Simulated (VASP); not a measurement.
# Ag in VASP: single point with PBE+D3(BJ)

Aim: the single point of Ag with PBE+D3(BJ).

Everything below comes from runs of VASP 6.6.1. Logs are shortened: lines on timing, memory, paths and dates and some standing lists are left out, and cuts for length are marked.

## (1) The cell of the first run

The cell holds a slab with vacuum, 4 atoms: a = 2.920 Å, b = 2.920 Å, c = 29.248 Å, α = 90.00°, β = 90.00°, γ = 120.00°.

## (2) Single point, PBE+D3(BJ)

The input, INCAR:

```
SYSTEM = Ag
ALGO = Normal
DIPOL = 0.5 0.5 0.663
EDIFF = 1E-6
ENCUT = 400
GGA = PE
GGA_COMPAT = .FALSE.
IDIPOL = 3
ISIF = 2
ISMEAR = 1
IVDW = 12
LASPH = .TRUE.
LCHARG = .FALSE.
LDIPOL = .TRUE.
LREAL = .FALSE.
LWAVE = .FALSE.
NBANDS = 30
NELM = 120
NELMDL = -8
PREC = Accurate
SIGMA = 0.1
```

The input, KPOINTS:

```
k-points
0
G
  15 15 1
  0 0 0
```

The input, POSCAR:

```
Ag
1.0
    1.4602435473      2.5292160153      0.0000000000
   -2.9204870946      0.0000000000      0.0000000000
    0.0000000000      0.0000000000     29.2478019252
Ag
4
Direct
    0.0000000000      1.0000000000      0.5408314783
    0.6666666667      0.3333333333      0.6218764681
    0.3333333333      0.6666666667      0.7043818286
    0.0000000000      1.0000000000      0.7866540332
```

Potentials or basis: VASP PAW PBE potentials, release 64 (Ag).

On the command line:

```sh
$ cat potpaw_PBE.64/Ag/POTCAR > POTCAR
$ mpirun -np 1 vasp_std > vasp.out
```

OUTCAR:

```text
SYSTEM = Ag
   EDIFF = 1E-6
   ENCUT = 400
   GGA = PE
   ISIF = 2
   ISMEAR = 1
   IVDW = 12
   LASPH = .TRUE.
   LREAL = .FALSE.
   NELM = 120
   NELMDL = -8
   PREC = Accurate
 IVDW          = 12

 ion  position               nearest neighbor table
   1  0.000  0.000  0.541-   2 2.91   2 2.91   2 2.91
   2  0.667  0.333  0.622-   1 2.91   1 2.91   1 2.91   3 2.94   3 2.94   3 2.94
   3  0.333  0.667  0.704-   4 2.94   4 2.94   4 2.94   2 2.94   2 2.94   2 2.94
   4  0.000  0.000  0.787-   3 2.94   3 2.94   3 2.94

  LATTYP: Found a hexagonal cell.
 ALAT       =     2.9204870946
 C/A-ratio  =    10.0146999381

  Lattice vectors:

 A1 = (   1.4602435473,   2.5292160153,   0.0000000000)
 A2 = (  -2.9204870946,   0.0000000000,   0.0000000000)
 A3 = (   0.0000000000,   0.0000000000,  29.2478019252)

Analysis of symmetry for initial positions (statically):
=====================================================================
 Subroutine PRICEL returns:
 Original cell was already a primitive cell.

 Routine SETGRP: Setting up the symmetry group for a
 hexagonal supercell.

 Subroutine GETGRP returns: Found  6 space group operations
 (whereof  6 operations were pure point group operations)
 out of a pool of 24 trial point group operations.

The static configuration has the point symmetry C_3v.

Analysis of symmetry for dynamics (positions and initial velocities):
=====================================================================
 Subroutine PRICEL returns:
 Original cell was already a primitive cell.

 Routine SETGRP: Setting up the symmetry group for a
 hexagonal supercell.

 Subroutine GETGRP returns: Found  6 space group operations
 (whereof  6 operations were pure point group operations)
 out of a pool of 24 trial point group operations.

The dynamic configuration has the point symmetry C_3v.

 Subroutine INISYM returns: Found  6 space group operations
 (whereof  6 operations are pure point group operations),
 and found     1 'primitive' translations

----------------------------------------------------------------------------------------

                                     Primitive cell

  volume of cell :     216.0401

  direct lattice vectors                    reciprocal lattice vectors
     1.460243547  2.529216015  0.000000000     0.000000000  0.395379435  0.000000000
    -2.920487095  0.000000000  0.000000000    -0.342408635  0.197689718  0.000000000
     0.000000000  0.000000000 29.247801925     0.000000000  0.000000000  0.034190604

  length of vectors
     2.920487095  2.920487095 29.247801925     0.395379435  0.395379435  0.034190604

  position of ions in fractional coordinates (direct lattice)
     0.000000000  0.000000000  0.540831478
     0.666666667  0.333333333  0.621876468
     0.333333333  0.666666667  0.704381829
     0.000000000  0.000000000  0.786654033

  ion indices of the primitive-cell ions
   primitive index   ion index
                 1           1
                 2           2
                 3           3
                 4           4

----------------------------------------------------------------------------------------

 KPOINTS: k-points

Automatic generation of k-mesh.
 Grid dimensions read from file:
 generate k-points for:   15   15    1

 Generating k-lattice:

  Cartesian coordinates                     Fractional coordinates (reciprocal lattice)
     0.000000000  0.026358629  0.000000000     0.066666667  0.000000000  0.000000000
    -0.022827242  0.013179315  0.000000000     0.000000000  0.066666667  0.000000000
     0.000000000  0.000000000  0.034190604     0.000000000  0.000000000  1.000000000

  Length of vectors
     0.026358629  0.026358629  0.034190604

  Shift w.r.t. Gamma in fractional coordinates (k-lattice)
     0.000000000  0.000000000  0.000000000

 Subroutine IBZKPT returns following result:
 ===========================================

 Found     27 irreducible k-points:

 Following reciprocal coordinates:
            Coordinates               Weight
  0.000000  0.000000  0.000000      1.000000
  0.066667  0.000000  0.000000      6.000000
  0.133333  0.000000  0.000000      6.000000
  0.200000  0.000000  0.000000      6.000000
  0.266667  0.000000  0.000000      6.000000
  0.333333  0.000000  0.000000      6.000000
[... 16 lines left out ...]
  0.333333  0.200000  0.000000     12.000000
  0.400000  0.200000  0.000000      6.000000
 [... further k-points ...]
   k-points           NKPTS =     27   k-points in BZ     NKDIM =     27   number of bands    NBANDS=     30
   number of dos      NEDOS =    301   number of ions     NIONS =      4
   total plane-waves  NPLWV =  76800
   dimension x,y,z NGX =    20 NGY =   20 NGZ =  192
   dimension x,y,z NGXF=    40 NGYF=   40 NGZF=  384
   ions per type =               4
   NGX,Y,Z   is equivalent  to a cutoff of  11.38, 11.38, 10.91 a.u.
   NGXF,Y,Z  is equivalent  to a cutoff of  22.77, 22.77, 21.83 a.u.
 SYSTEM =  Ag
   PREC   = accura    normal or accurate (medium, high low for compatibility)
   ISTART =      0    job   : 0-new  1-cont  2-samecut
   ICHARG =      2    charge: 1-file 2-atom 10-const
   ISPIN  =      1    spin polarized calculation?
   LNONCOLLINEAR =      F non collinear calculations
   LSORBIT =      F    spin-orbit coupling
   LASPH  =      T    aspherical Exc in radial PAW
   ENCUT  =  400.0 eV  29.40 Ry    5.42 a.u.   4.76  4.76 47.70*2*pi/ulx,y,z
   NELM   =    120;   NELMIN=  2; NELMDL= -8     # of ELM steps
   EDIFF  = 0.1E-05   stopping-criterion for ELM
   LREAL  =      F    real-space projection
   EDIFFG = 0.1E-04   stopping-criterion for IOM
   NSW    =      0    number of steps for IOM
   IBRION =     -1    ionic relax: 0-MD 1-quasi-New 2-CG
   NFREE  =      0    steps in history (QN), initial steepest desc. (CG)
   ISIF   =      2    stress and relaxation
   ISYM   =      2    0-nonsym 1-usesym 2-fastsym
   POTIM  = 0.5000    time-step for ionic-motion
   TEBEG  =    0.0;   TEEND  =   0.0 temperature during run
   PSTRESS=    0.0 pullay stress
   NELECT =      44.0000    total number of electrons
   NUPDOWN=      -1.0000    fix difference up-down
   EMIN   =  10.00;   EMAX   =-10.00  energy-range for DOS
   EFERMI =   0.00;   METHOD = LEGACY
   ISMEAR =     1;   SIGMA  =   0.10  broadening in eV -4-tet -1-fermi 0-gaus
   EFERMI_NEDOS =   21; number of points for ismear=-14 and -15
   IALGO  =     38    algorithm
   IMIX   =      4    mixing-type and parameters
     AMIX     =   0.40;   BMIX     =  1.00
     AMIX_MAG =   1.60;   BMIX_MAG =  1.00
  volume/ion in A,a.u.               =      54.01       364.48
  Fermi-wavevector in a.u.,A,eV,Ry     =   0.963195  1.820175 12.622733  0.927745
  Thomas-Fermi vector in A             =   2.092719
   LORBIT       =      0    0 simple, 1 ext, 2 COOP (PROOUT), +10 PAW based schemes
   GGA     = PE    functional components
   LHFCALC =     F    Hartree Fock is set to
   AEXX    =    0.0000 exact exchange contribution
   IVDW    =    12    specifies the selected vdW correction
   LEPSILON=     F    determine dielectric tensor
   LRPA    =     F    only Hartree local field effects (RPA)
 non-spin polarized calculation
 Methfessel and Paxton  Order N= 1 SIGMA  =   0.10
  energy-cutoff  :      400.00
  volume of cell :      216.04
 maximum number of plane-waves:      3947
 NGX is ok and might be reduce to    20

 dipolmoment           0.000000      0.000000     -0.004372 electrons x Angstroem

 number of electron      43.9999996 magnetization

 dipolmoment           0.000000      0.000000      0.000659 electrons x Angstroem

 Free energy of the ion-electron system (eV)
  ---------------------------------------------------
  ext. energy  EPLUGINS =         0.00000000
  ---------------------------------------------------
  free energy    TOTEN  =       -10.17731101 eV

  energy without entropy =      -10.17387630  energy(sigma->0) =      -10.17616611

 E-fermi :  -0.3497     XC(G=0):  -4.5150

 val. band max:       -0.3646260981   @ k =   0.1333   0.0667   0.0000
 cond. band min:      -0.3385388280   @ k =   0.2000   0.2000   0.0000
 fundamental gap:      0.0260872700
 Fermi energy:        -0.3496839234

 k-point     1 :       0.0000    0.0000    0.0000
  band No.  band energies     occupation
      1      -7.5769      2.00000
      2      -6.7281      2.00000
      3      -6.4319      2.00000
      4      -6.2764      2.00000
      5      -5.1384      2.00000
      6      -5.0908      2.00000
[... 22 lines left out ...]
     29       4.6617      0.00000
     30       5.7187      0.00000

 k-point     2 :       0.0667    0.0000    0.0000
  band No.  band energies     occupation
      1      -7.4586      2.00000
      2      -6.6238      2.00000
      3      -6.3477      2.00000
      4      -6.1885      2.00000
      5      -5.1497      2.00000
      6      -5.1319      2.00000
[... 22 lines left out ...]
     29       4.7551      0.00000
     30       5.8158      0.00000

 k-point     3 :       0.1333    0.0000    0.0000
  band No.  band energies     occupation
      1      -7.1246      2.00000
      2      -6.3553      2.00000
      3      -6.1205      2.00000
      4      -5.9644      2.00000
      5      -5.3137      2.00000
      6      -5.2118      2.00000
[... 22 lines left out ...]
     29       5.0388      0.00000
     30       6.1104      0.00000

 k-point     4 :       0.2000    0.0000    0.0000
  band No.  band energies     occupation
      1      -6.6667      2.00000
      2      -6.1140      2.00000
      3      -5.8917      2.00000
      4      -5.7342      2.00000
      5      -5.4636      2.00000
      6      -5.3013      2.00000
[... 616 lines left out ...]
     29       7.1305      0.00000
     30       7.7679      0.00000

 k-point    23 :       0.3333    0.2000    0.0000
  band No.  band energies     occupation
      1      -6.1163      2.00000
      2      -5.9877      2.00000
      3      -5.9357      2.00000
      4      -5.6809      2.00000
      5      -5.5004      2.00000
      6      -5.4708      2.00000
[... 22 lines left out ...]
     29       7.1016      0.00000
     30       7.8294      0.00000

 k-point    24 :       0.4000    0.2000    0.0000
  band No.  band energies     occupation
      1      -6.1482      2.00000
      2      -5.9910      2.00000
      3      -5.9614      2.00000
      4      -5.6858      2.00000
      5      -5.5305      2.00000
      6      -5.4978      2.00000
[... 22 lines left out ...]
     29       6.6636      0.00000
     30       7.5992      0.00000

 [... further k-points ...]

------------------------ aborting loop because EDIFF is reached ----------------------------------------

 vacuum level on the upper side and lower side of the slab       (xc-potential included)        -0.076        -0.090

 Edisp (eV)   -1.73191

 E8    (eV) :    -0.7828

  FORCE on cell =-STRESS in cart. coord.  units (eV):
  Direction    XX          YY          ZZ          XY          YZ          ZX
  --------------------------------------------------------------------------------------
  -------------------------------------------------------------------------------------
  Total      -2.61520    -2.61520    -1.58364     0.00000    -0.00000     0.00000
  in kB     -19.39464   -19.39464   -11.74445     0.00000    -0.00000     0.00000
  external pressure =      -16.84 kB  Pullay stress =        0.00 kB

 VOLUME and BASIS-vectors are now :
 -----------------------------------------------------------------------------
  energy-cutoff  :      400.00
  volume of cell :      216.04
      direct lattice vectors                 reciprocal lattice vectors
     1.460243547  2.529216015  0.000000000     0.000000000  0.395379435  0.000000000
    -2.920487095  0.000000000  0.000000000    -0.342408635  0.197689718  0.000000000
     0.000000000  0.000000000 29.247801925     0.000000000  0.000000000  0.034190604

 POSITION                                       TOTAL-FORCE (eV/Angst)
 -----------------------------------------------------------------------------------
      0.00000      0.00000     15.81813         0.000000      0.000000      0.117451
      0.00000      1.68614     18.18852        -0.000000     -0.000000      0.129150
     -1.46024      0.84307     20.60162        -0.000000     -0.000000     -0.034054
      0.00000      0.00000     23.00790         0.000000     -0.000000     -0.212547
 -----------------------------------------------------------------------------------
    total drift:                               -0.000000      0.000000     -0.000793

  FREE ENERGIE OF THE ION-ELECTRON SYSTEM (eV)
  ---------------------------------------------------
  free  energy   TOTEN  =       -11.9092220645 eV

  energy  without entropy=      -11.9057873540  energy(sigma->0) =      -11.90807716

 vacuum level on the upper side and lower side of the slab         4.008         3.992
```

Wall time 2.7 min (1 thread of Intel Xeon (Emerald Rapids), shared host); peak memory 0.3 GiB.

Results:

```
Free energy                : -11.9092 eV
Largest force              : 0.213 eV/Å
Band gap on the k mesh     : zero (bands 22 and 23 overlap by 6.48 eV)
Dispersion energy per atom : -0.433 eV
```

Forces on the atoms (eV/Å):
```
Ag   0.000  0.000  0.117
Ag   0.000  0.000  0.129
Ag   0.000  0.000 -0.034
Ag   0.000  0.000 -0.213
```

Levels at points of the mesh, in eV from the Fermi level:
```tsv
k point	band 20	band 21	band 22	band 23	band 24	band 25
(0.00, 0.00, 0.00)	-3.27	-3.27	-3.09	-3.09	-0.98	0.26
```

The gap in the log of VASP goes by the Fermi energy; the results here count the filled bands.